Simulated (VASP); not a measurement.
# TePbS4 (P6/mmm) in VASP: single point with PBE

Aim: the single point of TePbS4 with PBE.

All numbers are computed with VASP 6.6.1; they aren't measurements. Logs are shortened: lines on timing, memory, paths and dates and some standing lists are left out, and cuts for length are marked.

### Step 1. The cell of the first run

The structure is hexagonal, space group P6/mmm (No. 191). The conventional cell has a = 5.381 Å, b = 5.381 Å, c = 6.716 Å, α = 90.00°, β = 90.00°, γ = 120.00°. Te (site symmetry 6/mmm) has 2 Pb at 3.36 Å and 12 S at 3.90 Å within 4.4 Å. Pb (site symmetry 6/mmm) has 12 S at 3.26 Å and 2 Te at 3.36 Å within 4.3 Å. S (site symmetry 3m) has 1 S at 1.99 Å within 2.6 Å.

The cell was generated, and may not be a known phase.

### Step 2. Single point, PBE

INCAR

```
SYSTEM = TePbS4
PREC     = Accurate       ! precision mode
ENCUT    = 500            ! plane-wave cutoff, eV
EDIFF    = 1E-6           ! SCF threshold, eV
ISMEAR   = 0              ! smearing method
SIGMA    = 0.15           ! smearing width, eV
LREAL    = .False.        ! projectors in reciprocal space
LASPH    = .True.         ! aspherical terms in the spheres
NELM     = 120            ! most SCF steps
ALGO     = Normal         ! electronic algorithm
ISIF     = 2              ! what is computed and relaxed
LWAVE    = .False.        ! write WAVECAR
LCHARG   = .True.         ! write CHGCAR
GGA      = PE             ! functional
LELF     = .True.         ! ELF
LVHAR    = .True.       
NBANDS   = 31             ! bands
GGA_COMPAT= .False.
```

KPOINTS

```
regular mesh
0
Gamma
  3 3 2
  0 0 0
```

POSCAR

```
TePbS4
1.0
    5.3812019499      0.0000000000      0.0000000000
   -2.6906009750      4.6602575915      0.0000000000
    0.0000000000      0.0000000000      6.7157769767
Te Pb S
1 1 4
Direct
    0.0000000000      0.0000000000      0.5000000000
    0.0000000000      0.0000000000      0.0000000000
    0.3333333333      0.6666666667      0.8517957134
    0.6666666667      0.3333333333      0.8517957134
    0.6666666667      0.3333333333      0.1482042866
    0.3333333333      0.6666666667      0.1482042866
```

Potentials or basis: VASP PAW PBE potentials, release 64 (Te, Pb_d, S).

Launch:

```bash
$ cat potpaw_PBE.64/Te/POTCAR potpaw_PBE.64/Pb_d/POTCAR potpaw_PBE.64/S/POTCAR > POTCAR
$ mpirun -np 1 vasp_std > vasp.out
```

OUTCAR:

```text
SYSTEM = TePbS4
   PREC = Accurate
   ENCUT = 500
   EDIFF = 1E-6
   ISMEAR = 0
   LREAL = .False.
   LASPH = .True.
   NELM = 120
   ISIF = 2
   GGA = PE

 ion  position               nearest neighbor table
   1  0.000  0.000  0.500-   2 3.36   2 3.36
   2  0.000  0.000  0.000-   3 3.26   4 3.26   5 3.26   6 3.26   4 3.26   5 3.26   3 3.26   6 3.26
                             4 3.26   5 3.26   3 3.26   6 3.26   1 3.36   1 3.36
   3  0.333  0.667  0.852-   6 1.99   2 3.26   2 3.26   2 3.26
   4  0.667  0.333  0.852-   5 1.99   2 3.26   2 3.26   2 3.26
   5  0.667  0.333  0.148-   4 1.99   2 3.26   2 3.26   2 3.26
   6  0.333  0.667  0.148-   3 1.99   2 3.26   2 3.26   2 3.26

  LATTYP: Found a hexagonal cell.
 ALAT       =     5.3812019499
 C/A-ratio  =     1.2480068652

  Lattice vectors:

 A1 = (   5.3812019499,   0.0000000000,   0.0000000000)
 A2 = (  -2.6906009750,   4.6602575915,   0.0000000000)
 A3 = (   0.0000000000,   0.0000000000,   6.7157769767)

Analysis of symmetry for initial positions (statically):
=====================================================================
 Subroutine PRICEL returns:
 Original cell was already a primitive cell.

 Routine SETGRP: Setting up the symmetry group for a
 hexagonal supercell.

 Subroutine GETGRP returns: Found 24 space group operations
 (whereof 24 operations were pure point group operations)
 out of a pool of 24 trial point group operations.

The static configuration has the point symmetry D_6h.

Analysis of symmetry for dynamics (positions and initial velocities):
=====================================================================
 Subroutine PRICEL returns:
 Original cell was already a primitive cell.

 Routine SETGRP: Setting up the symmetry group for a
 hexagonal supercell.

 Subroutine GETGRP returns: Found 24 space group operations
 (whereof 24 operations were pure point group operations)
 out of a pool of 24 trial point group operations.

The dynamic configuration has the point symmetry D_6h.

 Subroutine INISYM returns: Found 24 space group operations
 (whereof 24 operations are pure point group operations),
 and found     1 'primitive' translations

----------------------------------------------------------------------------------------

                                     Primitive cell

  volume of cell :     168.4168

  direct lattice vectors                    reciprocal lattice vectors
     5.381201950  0.000000000  0.000000000     0.185832089  0.107290207  0.000000000
    -2.690600975  4.660257591  0.000000000     0.000000000  0.214580413  0.000000000
     0.000000000  0.000000000  6.715776977     0.000000000  0.000000000  0.148903098

  length of vectors
     5.381201950  5.381201950  6.715776977     0.214580413  0.214580413  0.148903098

  position of ions in fractional coordinates (direct lattice)
     0.000000000  0.000000000  0.500000000
     0.000000000  0.000000000  0.000000000
     0.333333333  0.666666667  0.851795713
     0.666666667  0.333333333  0.851795713
     0.666666667  0.333333333  0.148204287
     0.333333333  0.666666667  0.148204287

  ion indices of the primitive-cell ions
   primitive index   ion index
                 1           1
                 2           2
                 3           3
                 4           4
                 5           5
                 6           6

----------------------------------------------------------------------------------------

 KPOINTS: regular mesh

Automatic generation of k-mesh.
 Grid dimensions read from file:
 generate k-points for:    3    3    2

 Generating k-lattice:

  Cartesian coordinates                     Fractional coordinates (reciprocal lattice)
     0.061944030  0.035763402  0.000000000     0.333333333  0.000000000  0.000000000
     0.000000000  0.071526804  0.000000000     0.000000000  0.333333333  0.000000000
     0.000000000  0.000000000  0.074451549     0.000000000  0.000000000  0.500000000

  Length of vectors
     0.071526804  0.071526804  0.074451549

  Shift w.r.t. Gamma in fractional coordinates (k-lattice)
     0.000000000  0.000000000  0.000000000

 Subroutine IBZKPT returns following result:
 ===========================================

 Found      6 irreducible k-points:

 Following reciprocal coordinates:
            Coordinates               Weight
  0.000000  0.000000  0.000000      1.000000
  0.333333  0.000000  0.000000      6.000000
  0.333333  0.333333  0.000000      2.000000
  0.000000  0.000000  0.500000      1.000000
  0.333333  0.000000  0.500000      6.000000
  0.333333  0.333333  0.500000      2.000000
   k-points           NKPTS =      6   k-points in BZ     NKDIM =      6   number of bands    NBANDS=     31
   number of dos      NEDOS =    301   number of ions     NIONS =      6
   total plane-waves  NPLWV =  80000
   dimension x,y,z NGX =    40 NGY =   40 NGZ =   50
   dimension x,y,z NGXF=    80 NGYF=   80 NGZF=  100
   ions per type =               1   1   4
   NGX,Y,Z   is equivalent  to a cutoff of  12.36, 12.36, 12.38 a.u.
   NGXF,Y,Z  is equivalent  to a cutoff of  24.72, 24.72, 24.75 a.u.
 SYSTEM =  TePbS4
   PREC   = accura    normal or accurate (medium, high low for compatibility)
   ISTART =      0    job   : 0-new  1-cont  2-samecut
   ICHARG =      2    charge: 1-file 2-atom 10-const
   ISPIN  =      1    spin polarized calculation?
   LNONCOLLINEAR =      F non collinear calculations
   LSORBIT =      F    spin-orbit coupling
   LASPH  =      T    aspherical Exc in radial PAW
   ENCUT  =  500.0 eV  36.75 Ry    6.06 a.u.   9.81  9.81 12.24*2*pi/ulx,y,z
   NELM   =    120;   NELMIN=  2; NELMDL= -5     # of ELM steps
   EDIFF  = 0.1E-05   stopping-criterion for ELM
   LREAL  =      F    real-space projection
   EDIFFG = 0.1E-04   stopping-criterion for IOM
   NSW    =      0    number of steps for IOM
   IBRION =     -1    ionic relax: 0-MD 1-quasi-New 2-CG
   NFREE  =      0    steps in history (QN), initial steepest desc. (CG)
   ISIF   =      2    stress and relaxation
   ISYM   =      2    0-nonsym 1-usesym 2-fastsym
   POTIM  = 0.5000    time-step for ionic-motion
   TEBEG  =    0.0;   TEEND  =   0.0 temperature during run
   PSTRESS=    0.0 pullay stress
   NELECT =      44.0000    total number of electrons
   NUPDOWN=      -1.0000    fix difference up-down
   EMIN   =  10.00;   EMAX   =-10.00  energy-range for DOS
   EFERMI =   0.00;   METHOD = LEGACY
   ISMEAR =     0;   SIGMA  =   0.15  broadening in eV -4-tet -1-fermi 0-gaus
   EFERMI_NEDOS =   21; number of points for ismear=-14 and -15
   IALGO  =     38    algorithm
   IMIX   =      4    mixing-type and parameters
     AMIX     =   0.40;   BMIX     =  1.00
     AMIX_MAG =   1.60;   BMIX_MAG =  1.00
  volume/ion in A,a.u.               =      28.07       189.42
  Fermi-wavevector in a.u.,A,eV,Ry     =   1.046559  1.977711 14.902280  1.095287
  Thomas-Fermi vector in A             =   2.181403
   LORBIT       =      0    0 simple, 1 ext, 2 COOP (PROOUT), +10 PAW based schemes
   GGA     = PE    functional components
   LHFCALC =     F    Hartree Fock is set to
   AEXX    =    0.0000 exact exchange contribution
   IVDW    =     0    specifies the selected vdW correction
   LEPSILON=     F    determine dielectric tensor
   LRPA    =     F    only Hartree local field effects (RPA)
 non-spin polarized calculation
 Gauss-broadening in eV      SIGMA  =   0.15
  energy-cutoff  :      500.00
  volume of cell :      168.42
 maximum number of plane-waves:      4282
 NGX is ok and might be reduce to    40

 number of electron      43.9999997 magnetization

 Free energy of the ion-electron system (eV)
  ---------------------------------------------------
  ext. energy  EPLUGINS =         0.00000000
  ---------------------------------------------------
  free energy    TOTEN  =       -21.47026446 eV

  energy without entropy =      -21.36190341  energy(sigma->0) =      -21.41608394

 E-fermi :   3.8092     XC(G=0):  -8.8406

 val. band max:        3.7968447579   @ k =   0.3333   0.0000   0.5000
 cond. band min:       3.8446017655   @ k =   0.0000   0.0000   0.0000
 fundamental gap:      0.0477570076
 Fermi energy:         3.8092180358

 k-point     1 :       0.0000    0.0000    0.0000
  band No.  band energies     occupation
      1     -13.5486      2.00000
      2     -13.5486      2.00000
      3     -13.4786      2.00000
      4     -13.4320      2.00000
      5     -13.4320      2.00000
      6     -12.3860      2.00000
[... 23 lines left out ...]
     30       9.5489      0.00000
     31       9.6789      0.00000

 k-point     2 :       0.3333    0.0000    0.0000
  band No.  band energies     occupation
      1     -13.5813      2.00000
      2     -13.5429      2.00000
      3     -13.4371      2.00000
      4     -13.4367      2.00000
      5     -13.4326      2.00000
      6     -12.1446      2.00000
[... 23 lines left out ...]
     30       9.8371      0.00000
     31      10.7073      0.00000

 k-point     3 :       0.3333    0.3333    0.0000
  band No.  band energies     occupation
      1     -13.5709      2.00000
      2     -13.5709      2.00000
      3     -13.4360      2.00000
      4     -13.4360      2.00000
      5     -13.4224      2.00000
      6     -11.7446      2.00000
[... 23 lines left out ...]
     30       9.7670      0.00000
     31      10.7722      0.00000

 k-point     4 :       0.0000    0.0000    0.5000
  band No.  band energies     occupation
      1     -13.5486      2.00000
      2     -13.5486      2.00000
      3     -13.4776      2.00000
      4     -13.4322      2.00000
      5     -13.4322      2.00000
      6     -12.3760      2.00000
[... 23 lines left out ...]
     30      11.1723      0.00000
     31      11.1723      0.00000

 k-point     5 :       0.3333    0.0000    0.5000
  band No.  band energies     occupation
      1     -13.5812      2.00000
      2     -13.5429      2.00000
      3     -13.4370      2.00000
      4     -13.4356      2.00000
      5     -13.4328      2.00000
      6     -12.1382      2.00000
[... 23 lines left out ...]
     30      10.0306      0.00000
     31      10.9422      0.00000

 k-point     6 :       0.3333    0.3333    0.5000
  band No.  band energies     occupation
      1     -13.5709      2.00000
      2     -13.5709      2.00000
      3     -13.4362      2.00000
      4     -13.4362      2.00000
      5     -13.4205      2.00000
      6     -11.7409      2.00000
[... 23 lines left out ...]
     30      10.6904      0.00000
     31      10.6906      0.00000

------------------------ aborting loop because EDIFF is reached ----------------------------------------

  FORCE on cell =-STRESS in cart. coord.  units (eV):
  Direction    XX          YY          ZZ          XY          YZ          ZX
  --------------------------------------------------------------------------------------
  -------------------------------------------------------------------------------------
  Total       -0.2766535     -0.2766535     -0.8707463      0.0000000      0.0000000      0.0000000
  in kB       -2.6318513     -2.6318513     -8.2835547      0.0000000      0.0000000      0.0000000
  external PRESSURE =      -4.5157524 kB  Pullay stress =       0.0000000 kB

 VOLUME and BASIS-vectors are now :
 -----------------------------------------------------------------------------
  energy-cutoff  :      500.00
  volume of cell :      168.42
      direct lattice vectors                 reciprocal lattice vectors
     5.381201950  0.000000000  0.000000000     0.185832089  0.107290207  0.000000000
    -2.690600975  4.660257591  0.000000000     0.000000000  0.214580413  0.000000000
     0.000000000  0.000000000  6.715776977     0.000000000  0.000000000  0.148903098

 POSITION                                       TOTAL-FORCE (eV/Angst)
 -----------------------------------------------------------------------------------
      0.00000      0.00000      3.35789         0.000000     -0.000000      0.000000
      0.00000      0.00000      0.00000         0.000000     -0.000000      0.000000
     -0.00000      3.10684      5.72047        -0.000000      0.000000      0.152581
      2.69060      1.55342      5.72047         0.000000     -0.000000      0.152581
      2.69060      1.55342      0.99531         0.000000     -0.000000     -0.152581
     -0.00000      3.10684      0.99531        -0.000000      0.000000     -0.152581
 -----------------------------------------------------------------------------------
    total drift:                                0.000000      0.000000      0.000000

  FREE ENERGIE OF THE ION-ELECTRON SYSTEM (eV)
  ---------------------------------------------------
  free  energy   TOTEN  =       -21.4702644643 eV

  energy  without entropy=      -21.3619034061  energy(sigma->0) =      -21.41608394
```

Wall time 37 s (1 thread of Intel Xeon 8481C, shared host); peak memory 0.27 GiB.

What came out:

```
Free energy            : -21.4703 eV
Pressure               : -0.5 GPa
Largest force          : 0.153 eV/Å
Band gap on the k mesh : zero (bands 22 and 23 overlap by 0.31 eV)
```

Forces in eV/Å, atoms in the order of the input:
```
Te   0.000  0.000  0.000
Pb   0.000  0.000  0.000
S    0.000  0.000  0.153
S    0.000  0.000  0.153
S    0.000  0.000 -0.153
S    0.000  0.000 -0.153
```

Caveat: the k points lie up to 0.47 Å⁻¹ apart; semilocal functionals underestimate gaps, and a narrow one can read as zero; spin-orbit coupling is left out, which moves the levels of the heavy elements.

The gap in the log of VASP goes by the Fermi energy; the results here count the filled bands.